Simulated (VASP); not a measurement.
# TiCl3 in VASP: single point with PBE

Aim: the single point of TiCl3 with PBE.

Program: VASP 6.6.1. These are calculated values, not measurements. Logs are shortened: lines on timing, memory, paths and dates and some standing lists are left out, and cuts for length are marked.

**1. The cell of the first run**

The cell holds a slab with vacuum, 8 atoms: a = 6.153 Å, b = 6.153 Å, c = 15.763 Å, α = 90.00°, β = 90.00°, γ = 120.00°.

**2. Single point, PBE**

INCAR

```
PREC = Accurate ; ENCUT = 400
EDIFF = 1E-6 ; ISMEAR = 0
SIGMA = 0.05 ; LREAL = False
LASPH = True ; NELM = 120
ALGO = Normal ; ISIF = 2
LWAVE = False ; LCHARG = False
GGA = PE ; NBANDS = 43
GGA_COMPAT = False ; NELMDL = -8
```

KPOINTS

```
Automatic mesh
0
Gamma
  12 12 1
```

POSCAR

```
TiCl3
1.0
    6.1530024600      0.0000000000      0.0000000000
   -3.0765012300      5.3286564400      0.0000000000
    0.0000000000      0.0000000000     15.7630414300
Ti Cl
2 6
Direct
    0.3333333300      0.6666666700      0.5000000000
    0.6666666700      0.3333333300      0.5000000000
    0.0000000000      0.6447000000      0.5876430300
    0.3553000000      0.3553000000      0.5876430300
    0.6447000000      0.0000000000      0.5876430300
    0.0000000000      0.3553000000      0.4123569700
    0.6447000000      0.6447000000      0.4123569700
    0.3553000000      0.0000000000      0.4123569700
```

Potentials or basis: VASP PAW PBE potentials, release 64 (Ti_sv, Cl).

On the command line:

```bash
$ cat potpaw_PBE.64/Ti_sv/POTCAR potpaw_PBE.64/Cl/POTCAR > POTCAR
$ mpirun -np 1 vasp_std > vasp.out
```

OUTCAR:

```text
PREC = Accurate
   ENCUT = 400
   EDIFF = 1E-6
   ISMEAR = 0
   LREAL = False
   LASPH = True
   NELM = 120
   ISIF = 2
   GGA = PE
   NELMDL = -8

 ion  position               nearest neighbor table
   1  0.333  0.667  0.500-   3 2.42   8 2.42   6 2.42   5 2.42   7 2.42   4 2.42
   2  0.667  0.333  0.500-   6 2.42   5 2.42   3 2.42   8 2.42   4 2.42   7 2.42
   3  0.000  0.645  0.588-   1 2.42   2 2.42
   4  0.355  0.355  0.588-   2 2.42   1 2.42
   5  0.645  0.000  0.588-   2 2.42   1 2.42
   6  0.000  0.355  0.412-   2 2.42   1 2.42
   7  0.645  0.645  0.412-   1 2.42   2 2.42
   8  0.355  0.000  0.412-   1 2.42   2 2.42

  LATTYP: Found a hexagonal cell.
 ALAT       =     6.1530024600
 C/A-ratio  =     2.5618454620

  Lattice vectors:

 A1 = (   6.1530024600,   0.0000000000,   0.0000000000)
 A2 = (  -3.0765012300,   5.3286564400,   0.0000000000)
 A3 = (   0.0000000000,   0.0000000000,  15.7630414300)

Analysis of symmetry for initial positions (statically):
=====================================================================
 Subroutine PRICEL returns:
 Original cell was already a primitive cell.

 Routine SETGRP: Setting up the symmetry group for a
 hexagonal supercell.

 Subroutine GETGRP returns: Found 12 space group operations
 (whereof 12 operations were pure point group operations)
 out of a pool of 24 trial point group operations.

The static configuration has the point symmetry D_3d.

Analysis of symmetry for dynamics (positions and initial velocities):
=====================================================================
 Subroutine PRICEL returns:
 Original cell was already a primitive cell.

 Routine SETGRP: Setting up the symmetry group for a
 hexagonal supercell.

 Subroutine GETGRP returns: Found 12 space group operations
 (whereof 12 operations were pure point group operations)
 out of a pool of 24 trial point group operations.

The dynamic configuration has the point symmetry D_3d.

 Subroutine INISYM returns: Found 12 space group operations
 (whereof 12 operations are pure point group operations),
 and found     1 'primitive' translations

----------------------------------------------------------------------------------------

                                     Primitive cell

  volume of cell :     516.8266

  direct lattice vectors                    reciprocal lattice vectors
     6.153002460  0.000000000  0.000000000     0.162522282  0.093832283  0.000000000
    -3.076501230  5.328656440  0.000000000     0.000000000  0.187664566  0.000000000
     0.000000000  0.000000000 15.763041430     0.000000000  0.000000000  0.063439534

  length of vectors
     6.153002460  6.153002460 15.763041430     0.187664566  0.187664566  0.063439534

  position of ions in fractional coordinates (direct lattice)
     0.333333330  0.666666670  0.500000000
     0.666666670  0.333333330  0.500000000
     1.000000000  0.644700000  0.587643030
     0.355300000  0.355300000  0.587643030
     0.644700000  0.000000000  0.587643030
     1.000000000  0.355300000  0.412356970
     0.644700000  0.644700000  0.412356970
     0.355300000  0.000000000  0.412356970

  ion indices of the primitive-cell ions
   primitive index   ion index
                 1           1
                 2           2
                 3           3
                 4           4
                 5           5
                 6           6
                 7           7
                 8           8

----------------------------------------------------------------------------------------

 KPOINTS: Automatic mesh

Automatic generation of k-mesh.
 Grid dimensions read from file:
 generate k-points for:   12   12    1

 Generating k-lattice:

  Cartesian coordinates                     Fractional coordinates (reciprocal lattice)
     0.013543523  0.007819357  0.000000000     0.083333333 -0.000000000  0.000000000
     0.000000000  0.015638714  0.000000000     0.000000000  0.083333333  0.000000000
     0.000000000  0.000000000  0.063439534     0.000000000  0.000000000  1.000000000

  Length of vectors
     0.015638714  0.015638714  0.063439534

  Shift w.r.t. Gamma in fractional coordinates (k-lattice)
     0.000000000  0.000000000  0.000000000

 Subroutine IBZKPT returns following result:
 ===========================================

 Found     19 irreducible k-points:

 Following reciprocal coordinates:
            Coordinates               Weight
  0.000000  0.000000  0.000000      1.000000
  0.083333 -0.000000  0.000000      6.000000
  0.166667 -0.000000  0.000000      6.000000
  0.250000  0.000000  0.000000      6.000000
  0.333333  0.000000  0.000000      6.000000
  0.416667 -0.000000  0.000000      6.000000
[... 11 lines left out ...]
  0.333333  0.250000  0.000000     12.000000
  0.333333  0.333333  0.000000      2.000000
   k-points           NKPTS =     19   k-points in BZ     NKDIM =     19   number of bands    NBANDS=     43
   number of dos      NEDOS =    301   number of ions     NIONS =      8
   total plane-waves  NPLWV = 172800
   dimension x,y,z NGX =    40 NGY =   40 NGZ =  108
   dimension x,y,z NGXF=    80 NGYF=   80 NGZF=  216
   ions per type =               2   6
   NGX,Y,Z   is equivalent  to a cutoff of  10.81, 10.81, 11.39 a.u.
   NGXF,Y,Z  is equivalent  to a cutoff of  21.61, 21.61, 22.78 a.u.
 SYSTEM =  unknown system
   PREC   = accura    normal or accurate (medium, high low for compatibility)
   ISTART =      0    job   : 0-new  1-cont  2-samecut
   ICHARG =      2    charge: 1-file 2-atom 10-const
   ISPIN  =      1    spin polarized calculation?
   LNONCOLLINEAR =      F non collinear calculations
   LSORBIT =      F    spin-orbit coupling
   LASPH  =      T    aspherical Exc in radial PAW
   ENCUT  =  400.0 eV  29.40 Ry    5.42 a.u.  10.03 10.03 25.71*2*pi/ulx,y,z
   NELM   =    120;   NELMIN=  2; NELMDL= -8     # of ELM steps
   EDIFF  = 0.1E-05   stopping-criterion for ELM
   LREAL  =      F    real-space projection
   EDIFFG = 0.1E-04   stopping-criterion for IOM
   NSW    =      0    number of steps for IOM
   IBRION =     -1    ionic relax: 0-MD 1-quasi-New 2-CG
   NFREE  =      0    steps in history (QN), initial steepest desc. (CG)
   ISIF   =      2    stress and relaxation
   ISYM   =      2    0-nonsym 1-usesym 2-fastsym
   POTIM  = 0.5000    time-step for ionic-motion
   TEBEG  =    0.0;   TEEND  =   0.0 temperature during run
   PSTRESS=    0.0 pullay stress
   NELECT =      66.0000    total number of electrons
   NUPDOWN=      -1.0000    fix difference up-down
   EMIN   =  10.00;   EMAX   =-10.00  energy-range for DOS
   EFERMI =   0.00;   METHOD = LEGACY
   ISMEAR =     0;   SIGMA  =   0.05  broadening in eV -4-tet -1-fermi 0-gaus
   EFERMI_NEDOS =   21; number of points for ismear=-14 and -15
   IALGO  =     38    algorithm
   IMIX   =      4    mixing-type and parameters
     AMIX     =   0.40;   BMIX     =  1.00
     AMIX_MAG =   1.60;   BMIX_MAG =  1.00
  volume/ion in A,a.u.               =      64.60       435.96
  Fermi-wavevector in a.u.,A,eV,Ry     =   0.824406  1.557902  9.247137  0.679645
  Thomas-Fermi vector in A             =   1.936085
   LORBIT       =      0    0 simple, 1 ext, 2 COOP (PROOUT), +10 PAW based schemes
   GGA     = PE    functional components
   LHFCALC =     F    Hartree Fock is set to
   AEXX    =    0.0000 exact exchange contribution
   IVDW    =     0    specifies the selected vdW correction
   LEPSILON=     F    determine dielectric tensor
   LRPA    =     F    only Hartree local field effects (RPA)
 non-spin polarized calculation
 Gauss-broadening in eV      SIGMA  =   0.05
  energy-cutoff  :      400.00
  volume of cell :      516.83
 maximum number of plane-waves:      9409
   NGX = 21   NGY = 21   NGZ = 51

 number of electron      66.0000027 magnetization

 Free energy of the ion-electron system (eV)
  ---------------------------------------------------
  ext. energy  EPLUGINS =         0.00000000
  ---------------------------------------------------
  free energy    TOTEN  =       -39.11154917 eV

  energy without entropy =      -39.08493959  energy(sigma->0) =      -39.09824438

 E-fermi :  -1.7594     XC(G=0):  -3.7529

 val. band max:       -1.7630442485   @ k =   0.3333   0.0833   0.0000
 cond. band min:      -1.7482801634   @ k =   0.2500   0.0833   0.0000
 fundamental gap:      0.0147640851
 Fermi energy:        -1.7593734693

 k-point     1 :       0.0000    0.0000    0.0000
  band No.  band energies     occupation
      1     -60.2240      2.00000
      2     -60.2185      2.00000
      3     -36.5456      2.00000
      4     -36.5456      2.00000
      5     -36.5019      2.00000
      6     -36.5019      2.00000
[... 35 lines left out ...]
     42       0.1860      0.00000
     43       2.1587      0.00000

 k-point     2 :       0.0833   -0.0000    0.0000
  band No.  band energies     occupation
      1     -60.2239      2.00000
      2     -60.2186      2.00000
      3     -36.5459      2.00000
      4     -36.5450      2.00000
      5     -36.5024      2.00000
      6     -36.5016      2.00000
[... 35 lines left out ...]
     42       0.2095      0.00000
     43       2.2200      0.00000

 k-point     3 :       0.1667   -0.0000    0.0000
  band No.  band energies     occupation
      1     -60.2237      2.00000
      2     -60.2188      2.00000
      3     -36.5465      2.00000
      4     -36.5434      2.00000
      5     -36.5041      2.00000
      6     -36.5009      2.00000
[... 689 lines left out ...]
      6     -36.4969      2.00000
[... 35 lines left out ...]
     42       0.2117      0.00000
     43       3.6735      0.00000

 k-point    19 :       0.3333    0.3333    0.0000
  band No.  band energies     occupation
      1     -60.2213      2.00000
      2     -60.2213      2.00000
      3     -36.5509      2.00000
      4     -36.5239      2.00000
      5     -36.5239      2.00000
      6     -36.4966      2.00000
[... 35 lines left out ...]
     42       0.2230      0.00000
     43       3.8371      0.00000

------------------------ aborting loop because EDIFF is reached ----------------------------------------

  FORCE on cell =-STRESS in cart. coord.  units (eV):
  Direction    XX          YY          ZZ          XY          YZ          ZX
  --------------------------------------------------------------------------------------
  -------------------------------------------------------------------------------------
  Total       -0.7543960     -0.7543960      1.1214467     -0.0000000      0.0000000     -0.0000000
  in kB       -2.3386494     -2.3386494      3.4765173     -0.0000000      0.0000000     -0.0000000
  external PRESSURE =      -0.4002605 kB  Pullay stress =       0.0000000 kB

 VOLUME and BASIS-vectors are now :
 -----------------------------------------------------------------------------
  energy-cutoff  :      400.00
  volume of cell :      516.83
      direct lattice vectors                 reciprocal lattice vectors
     6.153002460  0.000000000  0.000000000     0.162522282  0.093832283  0.000000000
    -3.076501230  5.328656440  0.000000000     0.000000000  0.187664566  0.000000000
     0.000000000  0.000000000 15.763041430     0.000000000  0.000000000  0.063439534

 POSITION                                       TOTAL-FORCE (eV/Angst)
 -----------------------------------------------------------------------------------
     -0.00000      3.55244      7.88152        -0.000000      0.000000      0.000000
      3.07650      1.77622      7.88152         0.000000     -0.000000     -0.000000
     -1.98342      3.43538      9.26304        -0.030659      0.053103      0.164342
      1.09308      1.89327      9.26304        -0.030659     -0.053103      0.164342
      3.96684      0.00000      9.26304         0.061318      0.000000      0.164342
     -1.09308      1.89327      6.50000         0.030659     -0.053103     -0.164342
      1.98342      3.43538      6.50000         0.030659      0.053103     -0.164342
      2.18616      0.00000      6.50000        -0.061318     -0.000000     -0.164342
 -----------------------------------------------------------------------------------
    total drift:                               -0.000000      0.000000      0.000000

  FREE ENERGIE OF THE ION-ELECTRON SYSTEM (eV)
  ---------------------------------------------------
  free  energy   TOTEN  =       -39.1115491736 eV

  energy  without entropy=      -39.0849395877  energy(sigma->0) =      -39.09824438
```

Run time: 13 min. Hardware: 1 thread of Oxide Virtual Turin-like, shared host; peak memory 0.52 GiB.

What came out:

* Free energy: -39.1115 eV
* Largest force: 0.175 eV/Å
* Band gap on the k mesh: zero (bands 33 and 34 overlap by 0.22 eV)

Forces in eV/Å, atoms in the order of the input:
```
Ti   0.000  0.000  0.000
Ti   0.000  0.000  0.000
Cl  -0.031  0.053  0.164
Cl  -0.031 -0.053  0.164
Cl   0.061  0.000  0.164
Cl   0.031 -0.053 -0.164
Cl   0.031  0.053 -0.164
Cl  -0.061  0.000 -0.164
```

Levels at points of the mesh, in eV from the Fermi level:
```
           k point  band 31  band 32  band 33  band 34  band 35  band 36
(0.00, 0.00, 0.00)    -3.10    -3.10     0.16     0.16     0.25     0.29
(0.50, 0.00, 0.00)    -3.31    -3.14    -0.06    -0.06     0.27     0.32
```

Caveat: there is no dipole correction, which matters where the two faces differ; semilocal functionals often make such compounds metallic where correlation or magnetic order opens a gap, which also shifts bond lengths.
